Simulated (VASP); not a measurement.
# SiRu in VASP: single point with PBE

Aim: the single point of SiRu with PBE.

Program: VASP 6.6.1. These are calculated values, not measurements. Logs are shortened: lines on timing, memory, paths and dates and some standing lists are left out, and cuts for length are marked.

## Step 1: The cell of the first run

The typed cell holds 16 atoms: a = 5.873 Å, b = 5.873 Å, c = 5.873 Å, α = 90.00°, β = 90.00°, γ = 90.01°.

## Step 2: Single point, PBE

Input file INCAR:

```
PREC = Accurate ; ENCUT = 500
EDIFF = 1E-6 ; ISMEAR = 0
SIGMA = 0.1 ; LREAL = F
LASPH = T ; NELM = 120
ALGO = Normal ; ISIF = 2
LWAVE = F ; LCHARG = T
GGA = PE ; LELF = T
LVHAR = T ; NBANDS = 86
GGA_COMPAT = F
```

Input file KPOINTS:

```
regular mesh
0
Gamma
  6 6 6
```

Input file POSCAR:

```
SiRu
1.0
   -4.1525193006      0.0000000000      4.1531746800
   -4.1525193006      0.0000000000     -4.1531746800
    0.0000000000     -5.8729982141      0.0000000000
Ru Si
8 8
Direct
    0.0253750000      0.9746250000      0.5000000000
    0.5253750000      0.4746250000      0.5000000000
    0.5253750000      0.9746250000      0.5000000000
    0.0253750000      0.4746250000      0.5000000000
    0.5253750000      0.9746250000      0.0000000000
    0.0253750000      0.4746250000      0.0000000000
    0.0253750000      0.9746250000      1.0000000000
    0.5253750000      0.4746250000      1.0000000000
    0.7753750000      0.2246250000      0.2500000000
    0.2753750000      0.7246250000      0.2500000000
    0.2753750000      0.7246250000      0.7500000000
    0.7753750000      0.2246250000      0.7500000000
    0.2753750000      0.2246250000      0.7500000000
    0.7753750000      0.7246250000      0.7500000000
    0.2753750000      0.2246250000      0.2500000000
    0.7753750000      0.7246250000      0.2500000000
```

Potentials or basis: VASP PAW PBE potentials, release 64 (Ru_pv, Si).

The run is started by

```
cat potpaw_PBE.64/Ru_pv/POTCAR potpaw_PBE.64/Si/POTCAR > POTCAR
mpirun -np 1 vasp_std > vasp.out
```

OUTCAR:

```text
PREC = Accurate
   ENCUT = 500
   EDIFF = 1E-6
   ISMEAR = 0
   LREAL = F
   LASPH = T
   NELM = 120
   ISIF = 2
   GGA = PE

 ion  position               nearest neighbor table
   1  0.025  0.975  0.500-  13 2.54  14 2.54  15 2.54  16 2.54   9 2.54  10 2.54  11 2.54  12 2.54
                             7 2.94   7 2.94   3 2.94   4 2.94   4 2.94   3 2.94
   2  0.525  0.475  0.500-  13 2.54  14 2.54  15 2.54  16 2.54   9 2.54  10 2.54  11 2.54  12 2.54
                             8 2.94   8 2.94   3 2.94   4 2.94   3 2.94   4 2.94
   3  0.525  0.975  0.500-   9 2.54  10 2.54  11 2.54  12 2.54  13 2.54  14 2.54  15 2.54  16 2.54
                             5 2.94   5 2.94   1 2.94   2 2.94   2 2.94   1 2.94
   4  0.025  0.475  0.500-   9 2.54  10 2.54  11 2.54  12 2.54  13 2.54  14 2.54  15 2.54  16 2.54
                             6 2.94   6 2.94   1 2.94   2 2.94   1 2.94   2 2.94
   5  0.525  0.975  0.000-   9 2.54  10 2.54  11 2.54  12 2.54  13 2.54  14 2.54  15 2.54  16 2.54
                             3 2.94   3 2.94   8 2.94   7 2.94   8 2.94   7 2.94
   6  0.025  0.475  0.000-   9 2.54  10 2.54  11 2.54  12 2.54  13 2.54  14 2.54  15 2.54  16 2.54
                             4 2.94   4 2.94   8 2.94   7 2.94   7 2.94   8 2.94
   7  0.025  0.975  0.000-  13 2.54  14 2.54  15 2.54  16 2.54   9 2.54  10 2.54  11 2.54  12 2.54
                             1 2.94   1 2.94   6 2.94   5 2.94   6 2.94   5 2.94
   8  0.525  0.475  0.000-  13 2.54  14 2.54  15 2.54  16 2.54   9 2.54  10 2.54  11 2.54  12 2.54
                             2 2.94   2 2.94   6 2.94   5 2.94   5 2.94   6 2.94
   9  0.775  0.225  0.250-   3 2.54   4 2.54   5 2.54   6 2.54   1 2.54   2 2.54   7 2.54   8 2.54
[... 23 lines left out ...]
 A1 = (  -4.1525193006,   0.0000000000,   4.1531746800)
 A2 = (  -4.1525193006,   0.0000000000,  -4.1531746800)
 A3 = (   0.0000000000,  -5.8729982141,   0.0000000000)

Analysis of symmetry for initial positions (statically):
=====================================================================
 Subroutine PRICEL returns following result:

  LATTYP: Found a base centered orthorhombic cell.
 ALAT       =     4.1525193006
 B/A-ratio  =     1.0001578269
 C/A-ratio  =     0.7071608569

  Lattice vectors:

 A1 = (  -2.0762596503,   0.0000000000,   2.0765873400)
 A2 = (  -2.0762596503,   0.0000000000,  -2.0765873400)
 A3 = (   0.0000000000,  -2.9364991070,   0.0000000000)

   8 primitive cells build up your supercell.

 Routine SETGRP: Setting up the symmetry group for a
 base centered orthorhombic supercell.

 Subroutine GETGRP returns: Found  8 space group operations
 (whereof  4 operations were pure point group operations)
 out of a pool of  8 trial point group operations.

The static configuration has the point symmetry C_2v.
 The point group associated with its full space group is D_2h.

Analysis of symmetry for dynamics (positions and initial velocities):
[... 137 lines left out ...]
   EMIN   =  10.00;   EMAX   =-10.00  energy-range for DOS
   EFERMI =   0.00;   METHOD = LEGACY
   ISMEAR =     0;   SIGMA  =   0.10  broadening in eV -4-tet -1-fermi 0-gaus
   EFERMI_NEDOS =   21; number of points for ismear=-14 and -15
   IALGO  =     38    algorithm
   IMIX   =      4    mixing-type and parameters
     AMIX     =   0.40;   BMIX     =  1.00
     AMIX_MAG =   1.60;   BMIX_MAG =  1.00
  volume/ion in A,a.u.               =      12.66        85.44
  Fermi-wavevector in a.u.,A,eV,Ry     =   1.461061  2.761005 29.044356  2.134700
  Thomas-Fermi vector in A             =   2.577437
   LORBIT       =      0    0 simple, 1 ext, 2 COOP (PROOUT), +10 PAW based schemes
   GGA     = PE    functional components
   LHFCALC =     F    Hartree Fock is set to
   AEXX    =    0.0000 exact exchange contribution
   IVDW    =     0    specifies the selected vdW correction
   LEPSILON=     F    determine dielectric tensor
   LRPA    =     F    only Hartree local field effects (RPA)
 non-spin polarized calculation
 Gauss-broadening in eV      SIGMA  =   0.10
  energy-cutoff  :      500.00
  volume of cell :      202.57
 maximum number of plane-waves:      5216
 NGX is ok and might be reduce to    48
   NGX = 21   NGY = 21   NGZ = 21

 number of electron     144.0000003 magnetization

 Free energy of the ion-electron system (eV)
  ---------------------------------------------------
  ext. energy  EPLUGINS =         0.00000000
  ---------------------------------------------------
  free energy    TOTEN  =      -127.24655789 eV

  energy without entropy =     -127.22790055  energy(sigma->0) =     -127.23722922

 E-fermi :  13.1076     XC(G=0): -13.1365

 val. band max:       13.0942495149   @ k =   0.5000   0.1667   0.0000
 cond. band min:      13.1760261034   @ k =   0.5000   0.1667   0.0000
 fundamental gap:      0.0817765885
 Fermi energy:        13.1076459054

 k-point     1 :       0.0000    0.0000    0.0000
  band No.  band energies     occupation
      1     -29.9999      2.00000
      2     -29.9999      2.00000
      3     -29.9999      2.00000
      4     -29.9644      2.00000
      5     -29.9644      2.00000
      6     -29.9644      2.00000
[... 2077 lines left out ...]
     83      16.3771      0.00000
     84      16.3789      0.00000

 [... further k-points ...]

 [bands above 84 left out]

------------------------ aborting loop because EDIFF is reached ----------------------------------------

  FORCE on cell =-STRESS in cart. coord.  units (eV):
  Direction    XX          YY          ZZ          XY          YZ          ZX
  --------------------------------------------------------------------------------------
  -------------------------------------------------------------------------------------
  Total        0.0156393      0.0040968     -0.0059108      0.0000000      0.0000000      0.0000000
  in kB        0.1236936      0.0324020     -0.0467495      0.0000000      0.0000000      0.0000000
  external PRESSURE =       0.0364487 kB  Pullay stress =       0.0000000 kB

 VOLUME and BASIS-vectors are now :
 -----------------------------------------------------------------------------
  energy-cutoff  :      500.00
  volume of cell :      202.57
      direct lattice vectors                 reciprocal lattice vectors
    -4.152519301  0.000000000  4.153174680    -0.120408832  0.000000000  0.120389832
    -4.152519301  0.000000000 -4.153174680    -0.120408832  0.000000000 -0.120389832
     0.000000000 -5.872998214  0.000000000     0.000000000 -0.170270782  0.000000000

 POSITION                                       TOTAL-FORCE (eV/Angst)
 -----------------------------------------------------------------------------------
     -4.15252     -2.93650     -3.94240         0.000000      0.000000     -0.000000
     -4.15252     -2.93650      0.21077         0.000000     -0.000000     -0.000000
     -6.22878     -2.93650     -1.86581         0.000000      0.000000     -0.000000
     -2.07626     -2.93650     -1.86581         0.000000      0.000000     -0.000000
     -6.22878      0.00000     -1.86581         0.000000      0.000000      0.000000
     -2.07626      0.00000     -1.86581         0.000000     -0.000000      0.000000
[... 8 lines left out ...]
     -2.07626     -1.46825      0.21077         0.000000      0.000000      0.000000
     -6.22878     -1.46825      0.21077         0.000000     -0.000000      0.000000
 -----------------------------------------------------------------------------------
    total drift:                               -0.000000     -0.000000      0.000095

  FREE ENERGIE OF THE ION-ELECTRON SYSTEM (eV)
  ---------------------------------------------------
  free  energy   TOTEN  =      -127.2465578926 eV

  energy  without entropy=     -127.2279005528  energy(sigma->0) =     -127.23722922
```

stdout:

```text
POSCAR found type information on POSCAR RuSi
 POSCAR found :  2 types and      16 ions
 scaLAPACK will be used
 LDA part: xc-table for (Slater+PW92), standard interpolation
 POSCAR, INCAR and KPOINTS ok, starting setup
 FFT: planning ... GRIDC
 FFT: planning ... GRID_SOFT
 FFT: planning ... GRID
 WAVECAR not read
 entering main loop
```

Wall time 29 min (1 thread of Intel Xeon 8259CL, shared host); peak memory 0.71 GiB.

Results:

| Property | Result |
| --- | --- |
| Free energy | -127.2466 eV |
| Pressure | 0.0 GPa |
| Band gap on the k mesh | zero (bands 72 and 73 overlap by 0.80 eV) |

Levels at points of the mesh, in eV from the Fermi level:
| k point | band 68 | band 69 | band 70 | band 71 | band 72 | band 73 | band 74 | band 75 | band 76 | band 77 |
| --- | --- | --- | --- | --- | --- | --- | --- | --- | --- | --- |
| (0.00, 0.00, 0.00) | -0.57 | -0.57 | -0.57 | 0.64 | 0.64 | 0.64 | 0.74 | 0.74 | 1.12 | 1.12 |
| (0.50, 0.00, 0.00) | -0.74 | -0.27 | -0.27 | 0.19 | 0.19 | 0.19 | 0.19 | 0.62 | 0.62 | 0.69 |
| (0.50, 0.50, 0.00) | -1.71 | -1.00 | -1.00 | -1.00 | -1.00 | 1.24 | 1.24 | 1.24 | 1.24 | 1.29 |
| (0.00, 0.00, 0.50) | -0.74 | -0.27 | -0.27 | 0.18 | 0.18 | 0.19 | 0.19 | 0.62 | 0.62 | 0.69 |
| (0.50, 0.00, 0.50) | -1.71 | -1.00 | -1.00 | -1.00 | -1.00 | 1.24 | 1.24 | 1.24 | 1.24 | 1.29 |
| (0.50, 0.50, 0.50) | -2.51 | -2.51 | -2.51 | -2.51 | -2.51 | 2.81 | 2.81 | 2.81 | 2.81 | 2.81 |

The gap in the log of VASP goes by the Fermi energy; the results here count the filled bands.